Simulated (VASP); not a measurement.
# Rh (I4/mmm) in VASP: notebook

Runs on Rh. Level: r2SCAN. Tasks: single point.

Program: VASP 6.6.1. These are calculated values, not measurements. Logs are shortened: lines on timing, memory, paths and dates and some standing lists are left out, and cuts for length are marked.

## (1) The cell of the first run

It takes space group I4/mmm (No. 139, tetragonal). The conventional cell has a = 2.689 Å, b = 2.689 Å, c = 3.746 Å, α = 90.00°, β = 90.00°, γ = 90.00°. Rh (site symmetry 4/mmm) has 12 Rh at 2.67 to 2.69 Å within 3.5 Å.

## (2) Single point, r2SCAN (strain +0.000 along x and y, -0.015 along z)

Contents of POSCAR:

```
Rh
1.0
    0.0000000000      1.9015500000      1.8730267500
    1.9015500000      0.0000000000      1.8730267500
    1.9015500000      1.9015500000      0.0000000000
Rh
1
Direct
    0.0000000000      0.0000000000      0.0000000000
```

Contents of INCAR.step1:

```
SYSTEM = Rh
  PREC = Accurate
  ENCUT = 680
  ISMEAR = 0
  SIGMA = 0.15
  LREAL = .FALSE.
  LASPH = .TRUE.
  NELM = 120
  NBANDS = 14
  GGA = PE
  ALGO = Normal
  EDIFF = 1E-5
  LWAVE = .TRUE.
  LCHARG = .FALSE.
  GGA_COMPAT = .FALSE.
```

Contents of INCAR.step2:

```
SYSTEM = Rh
  PREC = Accurate
  ENCUT = 680
  EDIFF = 1E-6
  ISMEAR = 0
  SIGMA = 0.15
  LREAL = .FALSE.
  LASPH = .TRUE.
  NELM = 120
  ALGO = Normal
  ISIF = 2
  LWAVE = .FALSE.
  LCHARG = .TRUE.
  METAGGA = R2SCAN
  LMIXTAU = .TRUE.
  LELF = .TRUE.
  LVHAR = .TRUE.
  NBANDS = 14
  ISTART = 1
  GGA_COMPAT = .FALSE.
```

Contents of KPOINTS:

```
regular mesh
0
G
  22 22 22
  0 0 0
```

Potentials or basis: VASP PAW PBE potentials, release 64 (Rh_sv_GW).

On the command line:

```sh
cat potpaw_PBE.64/Rh_sv_GW/POTCAR > POTCAR
cp INCAR.step1 INCAR
mpirun -np 1 vasp_std > vasp.out
cp INCAR.step2 INCAR
mpirun -np 1 vasp_std > vasp.out
```

OUTCAR:

```text
SYSTEM = Rh
   PREC = Accurate
   ENCUT = 680
   EDIFF = 1E-6
   ISMEAR = 0
   LREAL = .FALSE.
   LASPH = .TRUE.
   NELM = 120
   ISIF = 2
   METAGGA = R2SCAN
   ISTART = 1

 ion  position               nearest neighbor table
   1  0.000  0.000  0.000-

  LATTYP: Found a body centered tetragonal cell.
 ALAT       =     2.6891977995
 C/A-ratio  =     1.3930003589

  Lattice vectors:

 A1 = (   0.0000000000,  -1.9015500000,  -1.8730267500)
 A2 = (   0.0000000000,   1.9015500000,  -1.8730267500)
 A3 = (   1.9015500000,   0.0000000000,   1.8730267500)

Analysis of symmetry for initial positions (statically):
=====================================================================
 Subroutine PRICEL returns:
 Original cell was already a primitive cell.

 Routine SETGRP: Setting up the symmetry group for a
 body centered tetragonal supercell.

 Subroutine GETGRP returns: Found 16 space group operations
 (whereof 16 operations were pure point group operations)
 out of a pool of 16 trial point group operations.

The static configuration has the point symmetry D_4h.

Analysis of symmetry for dynamics (positions and initial velocities):
=====================================================================
 Subroutine PRICEL returns:
 Original cell was already a primitive cell.

 Routine SETGRP: Setting up the symmetry group for a
 body centered tetragonal supercell.

 Subroutine GETGRP returns: Found 16 space group operations
 (whereof 16 operations were pure point group operations)
 out of a pool of 16 trial point group operations.

The dynamic configuration has the point symmetry D_4h.

 Subroutine INISYM returns: Found 16 space group operations
 (whereof 16 operations are pure point group operations),
 and found     1 'primitive' translations

----------------------------------------------------------------------------------------

                                     Primitive cell

  volume of cell :      13.5453

  direct lattice vectors                    reciprocal lattice vectors
     0.000000000  1.901550000  1.873026750    -0.262943388  0.262943388  0.266947602
     1.901550000  0.000000000  1.873026750     0.262943388 -0.262943388  0.266947602
     1.901550000  1.901550000  0.000000000     0.262943388  0.262943388 -0.266947602

  length of vectors
     2.669105020  2.669105020  2.689197800     0.457754818  0.457754818  0.457754818

  position of ions in fractional coordinates (direct lattice)
     0.000000000  0.000000000  0.000000000

  ion indices of the primitive-cell ions
[... 83 lines left out ...]
   TEBEG  =    0.0;   TEEND  =   0.0 temperature during run
   PSTRESS=    0.0 pullay stress
   NELECT =      17.0000    total number of electrons
   NUPDOWN=      -1.0000    fix difference up-down
   EMIN   =  10.00;   EMAX   =-10.00  energy-range for DOS
   EFERMI =   0.00;   METHOD = LEGACY
   ISMEAR =     0;   SIGMA  =   0.15  broadening in eV -4-tet -1-fermi 0-gaus
   EFERMI_NEDOS =   21; number of points for ismear=-14 and -15
   IALGO  =     38    algorithm
   IMIX   =      4    mixing-type and parameters
     AMIX     =   0.40;   BMIX     =  1.00
     AMIX_MAG =   1.60;   BMIX_MAG =  1.00
  volume/ion in A,a.u.               =      13.55        91.41
  Fermi-wavevector in a.u.,A,eV,Ry     =   1.765881  3.337030 42.427509  3.118334
  Thomas-Fermi vector in A             =   2.833574
   LORBIT       =      0    0 simple, 1 ext, 2 COOP (PROOUT), +10 PAW based schemes
   METAGGA = R2SCAN    functional components
   LHFCALC =     F    Hartree Fock is set to
   AEXX    =    0.0000 exact exchange contribution
   IVDW    =     0    specifies the selected vdW correction
   LEPSILON=     F    determine dielectric tensor
   LRPA    =     F    only Hartree local field effects (RPA)
 non-spin polarized calculation
 Gauss-broadening in eV      SIGMA  =   0.15
  energy-cutoff  :      680.00
  volume of cell :       13.55
 maximum number of plane-waves:       560
   NGX = 11   NGY = 11   NGZ = 11

 number of electron      17.0000002 magnetization

 Free energy of the ion-electron system (eV)
  ---------------------------------------------------
  ext. energy  EPLUGINS =         0.00000000
  ---------------------------------------------------
  free energy    TOTEN  =       -23.28963549 eV

  energy without entropy =      -23.27547404  energy(sigma->0) =      -23.28255477

 E-fermi :  10.9366     XC(G=0): -15.3859

 val. band max:       10.9357520216   @ k =  -0.0909   0.2273   0.1818
 cond. band min:      10.9366509937   @ k =  -0.4545   0.3636   0.1818
 fundamental gap:      0.0008989721
 Fermi energy:        10.9365514724

 k-point     1 :       0.0000    0.0000    0.0000
  band No.  band energies     occupation
      1     -70.2762      2.00000
      2     -36.8860      2.00000
      3     -36.8860      2.00000
      4     -36.8770      2.00000
      5       2.6809      2.00000
      6       7.6493      2.00000
      7       7.6493      2.00000
      8       7.8185      2.00000
      9       9.7466      2.00000
     10       9.9503      2.00000
     11      27.3982      0.00000
     12      32.9620      0.00000
     13      32.9620      0.00000
     14      33.4544      0.00000
[... 377 lines left out ...]
      1     -70.1451      2.00000
      2     -37.6917      2.00000
      3     -37.0078      2.00000
      4     -36.9971      2.00000
      5       4.5703      2.00000
      6       7.5619      2.00000
      7       7.6288      2.00000
      8      10.7073      1.96936
      9      11.4904      0.00000
     10      12.5491      0.00000
     11      20.3946      0.00000
     12      27.1713      0.00000
     13      32.8960      0.00000
     14      33.0944      0.00000

 [... further k-points ...]

------------------------ aborting loop because EDIFF is reached ----------------------------------------

  FORCE on cell =-STRESS in cart. coord.  units (eV):
  Direction    XX          YY          ZZ          XY          YZ          ZX
  --------------------------------------------------------------------------------------
  -------------------------------------------------------------------------------------
  Total        0.2165852      0.2165852      0.5382925      0.0000000     -0.0000000     -0.0000000
  in kB       25.6182756     25.6182756     63.6706722      0.0000000     -0.0000000     -0.0000000
  external PRESSURE =      38.3024078 kB  Pullay stress =       0.0000000 kB

 VOLUME and BASIS-vectors are now :
 -----------------------------------------------------------------------------
  energy-cutoff  :      680.00
  volume of cell :       13.55
      direct lattice vectors                 reciprocal lattice vectors
     0.000000000  1.901550000  1.873026750    -0.262943388  0.262943388  0.266947602
     1.901550000  0.000000000  1.873026750     0.262943388 -0.262943388  0.266947602
     1.901550000  1.901550000  0.000000000     0.262943388  0.262943388 -0.266947602

 POSITION                                       TOTAL-FORCE (eV/Angst)
 -----------------------------------------------------------------------------------
      0.00000      0.00000      0.00000         0.000000     -0.000000      0.000000
 -----------------------------------------------------------------------------------
    total drift:                                0.000000      0.000000      0.000000

  FREE ENERGIE OF THE ION-ELECTRON SYSTEM (eV)
  ---------------------------------------------------
  free  energy   TOTEN  =       -23.2896354883 eV

  energy  without entropy=      -23.2754740420  energy(sigma->0) =      -23.28255477
```

OUTCAR.step1:

```text
SYSTEM = Rh
   PREC = Accurate
   ENCUT = 680
   ISMEAR = 0
   LREAL = .FALSE.
   LASPH = .TRUE.
   NELM = 120
[... 625 lines left out ...]
 -----------------------------------------------------------------------------------
      0.00000      0.00000      0.00000         0.000000      0.000000      0.000000
 -----------------------------------------------------------------------------------
    total drift:                                0.000000      0.000000     -0.000000

  FREE ENERGIE OF THE ION-ELECTRON SYSTEM (eV)
  ---------------------------------------------------
  free  energy   TOTEN  =        -6.4010487047 eV

  energy  without entropy=       -6.3863565537  energy(sigma->0) =       -6.39370263
```

OSZICAR.step1:

```text
N       E                     dE             d eps       ncg     rms          rms(c)
DAV:   1     0.306854812747E+03    0.30685E+03   -0.11422E+04 23588   0.181E+03
DAV:   2     0.997982134396E+01   -0.29687E+03   -0.27040E+03 23424   0.692E+02
DAV:   3    -0.702142997725E+01   -0.17001E+02   -0.16229E+02 33936   0.168E+02
DAV:   4    -0.742439337575E+01   -0.40296E+00   -0.40219E+00 26388   0.285E+01
DAV:   5    -0.745178648494E+01   -0.27393E-01   -0.27392E-01 39532   0.706E+00    0.583E+01
DAV:   6    -0.643791728658E+01    0.10139E+01   -0.20722E+00 36342   0.335E+01    0.248E+01
DAV:   7    -0.640483588193E+01    0.33081E-01   -0.70083E-02 38568   0.375E+00    0.812E+00
DAV:   8    -0.640107166954E+01    0.37642E-02   -0.12695E-02 29000   0.311E+00    0.206E-01
DAV:   9    -0.640105790253E+01    0.13767E-04   -0.29405E-04 37466   0.374E-01    0.110E-01
DAV:  10    -0.640104870473E+01    0.91978E-05   -0.13841E-05 19582   0.620E-02
   1 F= -.64010487E+01 E0= -.63937026E+01  d E =-.146922E-01
```

It took 7.1 min on 1 thread of Intel Xeon Platinum 8488C (Sapphire Rapids), shared host; peak memory 0.41 GiB.

Results:

| Item | Value |
| --- | --- |
| Free energy | -23.2896 eV |
| Pressure | 3.8 GPa |
| Band gap on the k mesh | zero (an odd number of electrons rules out a gap without spin polarisation) |

Caveat: the cell differs from its parent crystal (strain +0.000 along x and y, -0.015 along z); the cell stands under pressure; the PAW data sets were made with another functional, which shifts forces and pressure a little.

[end of part 1 of 2]
